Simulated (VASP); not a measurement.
A run of VASP 6.6.1:

The input INCAR:

```
SYSTEM = HgP
PREC = Accurate ; ENCUT = 600
EDIFF = 1E-7 ; ISMEAR = 0
SIGMA = 0.05 ; LREAL = .False.
LASPH = .True. ; NELM = 60
ALGO = Normal ; ISIF = 3
LWAVE = .False. ; LCHARG = .False.
GGA = PS ; IBRION = 2
NSW = 50 ; EDIFFG = -0.01
```

The input KPOINTS:

```
Automatic mesh
0
Gamma
  10 10 6
  0 0 0
```

File POSCAR:

```
HgP
1.0
    3.6757958979      0.0000000000      0.0000000000
   -1.8378979490      3.1833326267      0.0000000000
    0.0000000000      0.0000000000      6.8554819369
Hg P
2 2
Direct
    0.0000000000      0.0000000000      0.0000000000
    0.0000000000      0.0000000000      0.5000000000
    0.3333333333      0.6666666667      0.2500000000
    0.6666666667      0.3333333333      0.7500000000
```

Potentials or basis: VASP PAW PBE potentials, release 64 (Hg, P).

The run is started by

```bash
$ cat potpaw_PBE.64/Hg/POTCAR potpaw_PBE.64/P/POTCAR > POTCAR
$ mpirun -np 1 vasp_std > vasp.out
```

Hardware: 1 thread of Intel(R) Xeon(R) Platinum 8488C (Sapphire Rapids), on a shared host.

Task: How long does it take, and how much memory?

Result: It took 2.5 min on 1 thread of Intel(R) Xeon(R) Platinum 8488C (Sapphire Rapids) (shared host), peak memory 0.29 GiB. Counts: scf iterations 33, k points 56, ion steps 3.
